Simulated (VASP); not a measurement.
Here is a VASP 6.6.1 calculation.

File INCAR:

```
SYSTEM = Hf
PREC = Accurate
ENCUT = 500
EDIFF = 1E-6
ISMEAR = 0
SIGMA = 0.1
LREAL = .False.
LASPH = .True.
NELM = 120
ALGO = Normal
ISIF = 2
LWAVE = .False.
LCHARG = .False.
GGA = PE
IVDW = 12
NBANDS = 17
GGA_COMPAT = .False.
```

KPOINTS

```
Automatic mesh
0
Gamma
  15 15 8
  0 0 0
```

File POSCAR:

```
Hf
1.0
    3.1713204856      0.0000000000      0.0000000000
   -1.5856602428      2.7464441041      0.0000000000
    0.0000000000      0.0000000000      5.0162405331
Hf
2
Direct
    0.3333333333      0.6666666667      0.2500000000
    0.6666666667      0.3333333333      0.7500000000
```

Potentials or basis: VASP PAW PBE potentials, release 64 (Hf_pv).

Launch:

```console
$ cat potpaw_PBE.64/Hf_pv/POTCAR > POTCAR
$ mpirun -np 1 vasp_std > vasp.out
```

(1) What does it give for the band gap on the k mesh?

(2) Predict the pressure.

(3) Predict the dispersion energy per atom.

## Answers

(1) zero (bands 10 and 11 overlap by 1.63 eV).

(2) -0.4 GPa.

(3) -0.462 eV.

Caveat: spin-orbit coupling is left out, which moves the levels of the heavy elements.

Timing: the PBE+D3(BJ) single point behind this (2 atoms in its input) took 49 s on one MPI rank of Intel Xeon 8481C. The host was shared with other jobs.
